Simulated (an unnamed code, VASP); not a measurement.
**RbBr in VASP and in the unnamed code**

Contents of INCAR:

```
ALGO = Normal
EDIFF = 1E-6
ENCUT = 500
GGA = PE
GGA_COMPAT = False
ISIF = 2
ISMEAR = 0
LASPH = True
LCHARG = True
LELF = True
LREAL = False
LVHAR = True
LWAVE = False
NBANDS = 15
NELM = 120
PREC = Accurate
SIGMA = 0.01
```

Contents of KPOINTS:

```
k-points
0
Gamma
  6 6 6
```

File POSCAR:

```
RbBr
1.0
    0.0000000000      3.5064334184      3.5064334184
    3.5064334184      0.0000000000      3.5064334184
    3.5064334184      3.5064334184      0.0000000000
Rb Br
1 1
Direct
    0.0000000000      0.0000000000      0.0000000000
    0.5000000000      0.5000000000      0.5000000000
```

Input for the unnamed code:

```yaml
crystal:
  lattice:
    - [0.0, 3.5064334184, 3.5064334184]
    - [3.5064334184, 0.0, 3.5064334184]
    - [3.5064334184, 3.5064334184, 0.0]
  atoms:
    - { symbol: Rb, position: [0.0, 0.0, 0.0] }
    - { symbol: Br, position: [0.5, 0.5, 0.5] }
basis:
  ecutwfc: 420
  xc_grid: 2
kpoints:
  mp_grid: { grid: [6, 6, 6] }
  band_path: { path: [VBM, CBM], npoints: 2 }
hamiltonian:
  xc: pbe
scf:
  occupations: { method: gaussian, width: 0.01 }
output:
  forces: true
  stress: true
  eigenvalues: true
```

Alike in both runs: task single point; functional PBE; k mesh 6 × 6 × 6; occupations gaussian, width 0.01 eV; no spin polarisation.

|  | VASP | unnamed code |
| --- | --- | --- |
| version | VASP 6.6.1 | unnamed code |
| potentials or method | VASP PAW PBE potentials, release 64 (Rb_sv, Br) | scalar-relativistic, plane waves, PAW |
| plane-wave cutoff (eV) | 500 | 420 |
| valence electrons in the cell | 16 | 16 |

VASP gave:

```
gap on the k mesh at the Fermi level (eV) : 4.19
least direct gap on the mesh (eV)         : 4.19
pressure (GPa)                            : 0.0
```

Question: Estimate the unnamed code's values.

Answer: gap on the k mesh at the Fermi level (eV): 4.20; least direct gap on the mesh (eV): 4.20; pressure (GPa): 0.0.

Run times:

- unnamed code: 0.71 s of wall time on 4 threads of an Arm Neoverse V2, started by `dft run input.yaml --threads 4 --pin off --max-ram 6144MiB --backend cpu --events-out ev --progress --plain --runs-dir out`.

Each run was timed once on a host shared with other jobs, which can slow it. A time includes anything else that the run computed. The unnamed code was a development build. These times show the scale of the cost.
